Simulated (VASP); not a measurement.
# Cr (P6_3/mmc) in VASP: further runs, part 2 of 2

VASP 6.6.1.

## (3) Relaxation of shape and atoms at fixed volume, PBE

This run uses another cell than the first one, of 10.02 Å³/atom.

INCAR

```
SYSTEM = Cr
PREC     = Accurate       ! precision mode
ENCUT    = 600            ! plane-wave cutoff, eV
EDIFF    = 1E-6           ! SCF threshold, eV
ISMEAR   = -1             ! smearing method
SIGMA    = 0.1            ! smearing width, eV
LREAL    = .FALSE.        ! projectors in reciprocal space
LASPH    = .TRUE.         ! aspherical terms in the spheres
NELM     = 80             ! most SCF steps
ALGO     = Normal         ! electronic algorithm
ISIF     = 4              ! what is computed and relaxed
LWAVE    = .FALSE.        ! write WAVECAR
LCHARG   = .FALSE.        ! write CHGCAR
GGA      = PE             ! functional
IBRION   = 2              ! ionic algorithm
NSW      = 50             ! ionic steps
EDIFFG   = -0.005         ! ionic threshold
```

KPOINTS

```
Automatic mesh
0
G
  17 17 9
  0 0 0
```

POSCAR

```
Cr
1.0
    2.3489717986      0.0000000000      0.0000000000
   -1.1744858993      2.0342692503      0.0000000000
    0.0000000000      0.0000000000      4.1935753771
Cr
2
Direct
    0.3333333333      0.6666666667      0.2500000000
    0.6666666667      0.3333333333      0.7500000000
```

Potentials or basis: VASP PAW PBE potentials, release 64 (Cr_pv).

Run with:

```bash
> cat potpaw_PBE.64/Cr_pv/POTCAR > POTCAR
> mpirun -np 1 vasp_std > vasp.out
```

OUTCAR:

```text
SYSTEM = Cr
   PREC = Accurate
   ENCUT = 600
   EDIFF = 1E-6
   ISMEAR = -1
   LREAL = .FALSE.
   LASPH = .TRUE.
   NELM = 80
   ISIF = 4
   GGA = PE
   IBRION = 2
   NSW = 50
   EDIFFG = -0.005

 ion  position               nearest neighbor table
   1  0.333  0.667  0.250-   2 2.50   2 2.50   2 2.50   2 2.50   2 2.50   2 2.50
   2  0.667  0.333  0.750-   1 2.50   1 2.50   1 2.50   1 2.50   1 2.50   1 2.50

  LATTYP: Found a hexagonal cell.
 ALAT       =     2.3489717986
 C/A-ratio  =     1.7852812791

  Lattice vectors:

 A1 = (   2.3489717986,   0.0000000000,   0.0000000000)
 A2 = (  -1.1744858993,   2.0342692503,   0.0000000000)
 A3 = (   0.0000000000,   0.0000000000,   4.1935753771)

Analysis of symmetry for initial positions (statically):
=====================================================================
 Subroutine PRICEL returns:
 Original cell was already a primitive cell.

 Routine SETGRP: Setting up the symmetry group for a
 hexagonal supercell.

 Subroutine GETGRP returns: Found 24 space group operations
 (whereof 12 operations were pure point group operations)
 out of a pool of 24 trial point group operations.

The static configuration has the point symmetry D_3d.
 The point group associated with its full space group is D_6h.

Analysis of symmetry for dynamics (positions and initial velocities):
=====================================================================
 Subroutine PRICEL returns:
 Original cell was already a primitive cell.

 Routine SETGRP: Setting up the symmetry group for a
 hexagonal supercell.

 Subroutine GETGRP returns: Found 24 space group operations
 (whereof 12 operations were pure point group operations)
 out of a pool of 24 trial point group operations.

The dynamic configuration has the point symmetry D_3d.
 The point group associated with its full space group is D_6h.

 Subroutine INISYM returns: Found 24 space group operations
[... 125 lines left out ...]
   IVDW    =     0    specifies the selected vdW correction
   LEPSILON=     F    determine dielectric tensor
   LRPA    =     F    only Hartree local field effects (RPA)
 conjugate gradient relaxation of ions
 non-spin polarized calculation
  energy-cutoff  :      600.00
  volume of cell :       20.04
 maximum number of plane-waves:       685
 NGX is ok and might be reduce to    20

--------------------------------------- Ionic step        1  -------------------------------------------

 number of electron      24.0000012 magnetization

 Free energy of the ion-electron system (eV)
  ---------------------------------------------------
  ext. energy  EPLUGINS =         0.00000000
  ---------------------------------------------------
  free energy    TOTEN  =       -17.68236849 eV

  energy without entropy =      -17.59508268  energy(sigma->0) =      -17.63872558

------------------------ aborting loop because EDIFF is reached ----------------------------------------

  FORCE on cell =-STRESS in cart. coord.  units (eV):
  Direction    XX          YY          ZZ          XY          YZ          ZX
  --------------------------------------------------------------------------------------
  -------------------------------------------------------------------------------------
  Total        7.5265850      7.5265850      6.8041357     -0.0000000      0.0000000      0.0000000
  in kB      601.7801554    601.7801554    544.0174820     -0.0000000      0.0000000      0.0000000
  external PRESSURE =     582.5259309 kB  Pullay stress =       0.0000000 kB
[... 59 lines left out ...]
--------------------------------------- Ionic step        3  -------------------------------------------

 number of electron      24.0000008 magnetization

 Free energy of the ion-electron system (eV)
  ---------------------------------------------------
  ext. energy  EPLUGINS =         0.00000000
  ---------------------------------------------------
  free energy    TOTEN  =       -17.68548106 eV

  energy without entropy =      -17.59467391  energy(sigma->0) =      -17.64007749

 E-fermi :  12.9418     XC(G=0): -14.4949

 val. band max:       12.9367931536   @ k =   0.1765   0.0588   0.0000
 cond. band min:      12.9425391282   @ k =   0.1176   0.1176   0.0000
 fundamental gap:      0.0057459746
 Fermi energy:        12.9417649201

 k-point     1 :       0.0000    0.0000    0.0000
  band No.  band energies     occupation
      1     -30.5489      2.00000
      2     -29.3300      2.00000
      3     -29.2053      2.00000
      4     -29.2053      2.00000
      5     -29.0885      2.00000
      6     -29.0885      2.00000
[... 433 lines left out ...]
      3     -30.0010      2.00000
      4     -29.4936      2.00000
      5     -29.4116      2.00000
      6     -29.3666      2.00000
[... 8 lines left out ...]
     15      15.1346      0.00000
     16      15.6272      0.00000

 [... further k-points ...]

------------------------ aborting loop because EDIFF is reached ----------------------------------------

  FORCE on cell =-STRESS in cart. coord.  units (eV):
  Direction    XX          YY          ZZ          XY          YZ          ZX
  --------------------------------------------------------------------------------------
  -------------------------------------------------------------------------------------
  Total        7.2410883      7.2410883      7.2336910      0.0000000      0.0000000      0.0000000
  in kB      578.9535683    578.9535682    578.3621249      0.0000000      0.0000000      0.0000000
  external PRESSURE =     578.7564204 kB  Pullay stress =       0.0000000 kB
[... 17 lines left out ...]
  FREE ENERGIE OF THE ION-ELECTRON SYSTEM (eV)
  ---------------------------------------------------
  free  energy   TOTEN  =       -17.6854810600 eV

  energy  without entropy=      -17.5946739139  energy(sigma->0) =      -17.64007749

 reached required accuracy - stopping structural energy minimisation
```

OSZICAR:

```text
N       E                     dE             d eps       ncg     rms          rms(c)
DAV:   1     0.245783948132E+03    0.24578E+03   -0.16257E+04  5296   0.215E+03
DAV:   2    -0.123465923647E+02   -0.25813E+03   -0.25622E+03  5552   0.532E+02
DAV:   3    -0.200349487496E+02   -0.76884E+01   -0.75784E+01  6760   0.106E+02
[... 22 lines left out ...]
DAV:   2    -0.176861200128E+02    0.28649E-02   -0.51289E-03  6048   0.950E-01    0.186E-01
DAV:   3    -0.176854869420E+02    0.63307E-03   -0.22227E-03  7520   0.339E-01    0.471E-02
DAV:   4    -0.176854832036E+02    0.37384E-05   -0.95508E-05  6472   0.147E-01    0.340E-02
DAV:   5    -0.176854816327E+02    0.15709E-05   -0.76139E-06  7720   0.346E-02    0.139E-02
DAV:   6    -0.176854810600E+02    0.57263E-06   -0.23606E-06  4704   0.228E-02
   3 F= -.17685481E+02 E0= -.17640077E+02  d E =-.311257E-02
```

Wall time 1.8 min (1 thread of Intel Xeon Platinum 8259CL at 2.50GHz (Skylake/Cascade Lake), shared host); peak memory 0.18 GiB.

What came out:

- Free energy: -17.6855 eV
- Energy gained by relaxing: 1.6 meV/atom
- Ionic steps: 3
- Pressure after relaxing: 57.9 GPa
- Band gap on the k mesh: zero (bands 12 and 13 overlap by 1.63 eV)

The path:
```tsv
step	energy change (eV)	largest force (eV/Å)	pressure (GPa)	volume (Å³)
1	0.0000	0.0000	58.25	20.04
2	-0.0028	0.0000	57.79	20.04
3	-0.0031	0.0000	57.88	20.04
```

Final structure:
```yaml
crystal:
  lattice:
    - [2.35934, 0.00000, 0.00000]
    - [-1.17967, 2.04325, 0.00000]
    - [0.00000, 0.00000, 4.15681]
  atoms:
    - { symbol: Cr, position: [0.33333, 0.66667, 0.25000] }
    - { symbol: Cr, position: [0.66667, 0.33333, 0.75000] }
```

Levels at points of the mesh, in eV from the Fermi level:
```csv
k point,band 10,band 11,band 12,band 13,band 14,band 15
"(0.00, 0.00, 0.00)",-0.52,-0.52,-0.06,-0.06,0.23,1.23
```

Caveat: the run has no spin polarisation.

## (4) Relaxation of shape and atoms at fixed volume, PBE

This run uses another cell than the first one, of 10.97 Å³/atom.

INCAR

```
  PREC = Accurate
  ENCUT = 600
  EDIFF = 1E-6
  ISMEAR = -1
  SIGMA = 0.1
  LREAL = False
  LASPH = True
  NELM = 100
  ALGO = Normal
  ISIF = 4
  LWAVE = False
  LCHARG = False
  GGA = PE
  IBRION = 2
  NSW = 50
  EDIFFG = -0.005
```

KPOINTS

```
regular mesh
0
Gamma
  17 17 9
```

POSCAR

```
Cr
1.0
    2.4212928328      0.0000000000      0.0000000000
   -1.2106464164      2.0969011032      0.0000000000
    0.0000000000      0.0000000000      4.3226887656
Cr
2
Direct
    0.3333333333      0.6666666667      0.2500000000
    0.6666666667      0.3333333333      0.7500000000
```

Run with:

```bash
> cat potpaw_PBE.64/Cr_pv/POTCAR > POTCAR
> mpirun -np 1 vasp_std > vasp.out
```

Run time: 1.7 min. Hardware: 1 thread of Intel Xeon Platinum 8259CL at 2.50GHz (Skylake/Cascade Lake), shared host; peak memory 0.18 GiB.

Results (log left out):

```
Free energy               : -18.1520 eV
Energy gained by relaxing : 0.3 meV/atom
Ionic steps               : 3
Pressure after relaxing   : 22.7 GPa
Band gap on the k mesh    : zero (bands 12 and 13 overlap by 1.35 eV)
```

The path:
| step | energy change (eV) | largest force (eV/Å) | pressure (GPa) | volume (Å³) |
| --- | --- | --- | --- | --- |
| 1 | 0.0000 | 0.0000 | 22.84 | 21.95 |
| 2 | -0.0006 | 0.0000 | 22.64 | 21.95 |
| 3 | -0.0006 | 0.0000 | 22.67 | 21.95 |

Final structure:
```
CELL_PARAMETERS angstrom
2.42633 0.00000 0.00000
-1.21316 2.10126 0.00000
0.00000 0.00000 4.30477
ATOMIC_POSITIONS crystal
Cr 0.33333 0.66667 0.25000
Cr 0.66667 0.33333 0.75000
```

Levels at points of the mesh, in eV from the Fermi level:
```
           k point  band 9  band 10  band 11  band 12  band 13  band 14  band 15  band 16
(0.00, 0.00, 0.00)   -1.29    -0.42    -0.42    -0.05    -0.03    -0.03     1.14     1.14
```

Caveat: the run has no spin polarisation. Spin polarisation is off, so any magnetic state and its effect on volume and gap are missing.

## (5) Relaxation of cell and atoms, PBE

This run uses another cell than the first one, of 11.76 Å³/atom.

INCAR

```
SYSTEM = Cr
PREC     = Accurate       ! precision mode
ENCUT    = 600            ! plane-wave cutoff, eV
EDIFF    = 1E-6           ! SCF threshold, eV
ISMEAR   = -1             ! smearing method
SIGMA    = 0.1            ! smearing width, eV
LREAL    = .FALSE.        ! projectors in reciprocal space
LASPH    = .TRUE.         ! aspherical terms in the spheres
NELM     = 100            ! most SCF steps
ALGO     = Normal         ! electronic algorithm
ISIF     = 3              ! what is computed and relaxed
LWAVE    = .FALSE.        ! write WAVECAR
LCHARG   = .FALSE.        ! write CHGCAR
GGA      = PE             ! functional
IBRION   = 2              ! ionic algorithm
NSW      = 60             ! ionic steps
EDIFFG   = -0.005         ! ionic threshold
```

KPOINTS

```
regular mesh
0
G
  17 17 9
  0 0 0
```

POSCAR

```
Cr
1.0
    2.5595002413      0.0000000000      0.0000000000
   -1.2797501206      2.2165922300      0.0000000000
    0.0000000000      0.0000000000      4.1463903909
Cr
2
Direct
    0.3333333333      0.6666666667      0.2500000000
    0.6666666667      0.3333333333      0.7500000000
```

Run with:

```bash
> cat potpaw_PBE.64/Cr_pv/POTCAR > POTCAR
> mpirun -np 1 vasp_std > vasp.out
```

Run time: 8.6 min. Hardware: 1 thread of Intel Xeon Platinum 8259CL at 2.50GHz (Skylake/Cascade Lake), shared host; peak memory 0.2 GiB.

Results (log left out):

```
Free energy                           : -18.2763 eV
Relaxed volume                        : 11.90 Å³/atom
Relaxed cell                          : a = 2.487 Å, b = 2.487 Å, c = 4.443 Å, α = 90.00°, β = 90.00°, γ = 120.00°
Space group after relaxing (to 0.1 Å) : P6_3/mmc (No. 194)
Energy gained by relaxing             : 44.1 meV/atom
Ionic steps                           : 20
Pressure after relaxing               : 0.0 GPa
Band gap on the k mesh                : zero (bands 12 and 13 overlap by 1.15 eV)
```

Step by step:
```csv
step,energy change (eV),largest force (eV/Å),pressure (GPa),volume (Å³)
1,0.0000,0.0000,2.65,23.52
2,-0.0467,0.0000,-3.81,24.18
3,-0.0571,0.0000,-7.51,24.61
4,-0.0741,0.0000,-6.20,24.47
5,-0.0786,0.0000,-5.14,24.38
6,-0.0859,0.0000,-2.75,24.09
7,-0.0879,0.0000,0.63,23.73
8,-0.0882,0.0000,-0.09,23.81
9,-0.0882,0.0000,-0.10,23.82
10,-0.0882,0.0000,-0.56,23.85
11,-0.0882,0.0000,-0.16,23.83
12,-0.0883,0.0000,-0.19,23.83
13,-0.0883,0.0000,-0.05,23.82
14,-0.0883,0.0000,-0.10,23.82
15,-0.0883,0.0000,-0.09,23.82
16,-0.0883,0.0000,-0.07,23.81
17,-0.0883,0.0000,0.39,23.79
18,-0.0883,0.0000,-0.08,23.81
19,-0.0883,0.0000,0.18,23.80
20,-0.0883,0.0000,-0.04,23.81
```

Final structure:
```
Cr
1.0
     2.48737    0.00000    0.00000
    -1.24369    2.15413    0.00000
     0.00000    0.00000    4.44283
Cr
2
Direct
  0.33333 0.66667 0.25000
  0.66667 0.33333 0.75000
```

Levels at points of the mesh, in eV from the Fermi level:
```csv
k point,band 10,band 11,band 12,band 13,band 14,band 15
"(0.00, 0.00, 0.00)",-0.35,-0.35,-0.23,-0.02,-0.02,1.06
```

Caveat: the run has no spin polarisation.

## (6) The runs side by side

```tsv
task	cell	gap on the mesh (eV)	pressure (GPa)
relaxation of shape and atoms at fixed volume	relaxed from a = 2.272, b = 2.272, c = 4.056 Å, angles 90.0, 90.0, 120.0°, 2 atoms	none	111.9
relaxation of shape and atoms at fixed volume	relaxed from a = 2.349, b = 2.349, c = 4.194 Å, angles 90.0, 90.0, 120.0°, 2 atoms	none	57.9
relaxation of shape and atoms at fixed volume	relaxed from a = 2.421, b = 2.421, c = 4.323 Å, angles 90.0, 90.0, 120.0°, 2 atoms	none	22.7
relaxation of cell and atoms	relaxed from a = 2.560, b = 2.560, c = 4.146 Å, angles 90.0, 90.0, 120.0°, 2 atoms	none	0.0
```

Alike in all rows: level PBE; potentials or basis VASP PAW PBE potentials, release 64 (Cr_pv); no spin polarisation; k mesh 17 × 17 × 9; cutoff (eV) 600; smearing fermi-dirac 0.1 eV.

Caveats: the run has no spin polarisation.

Absolute energies hang on the potentials; compare differences alone.
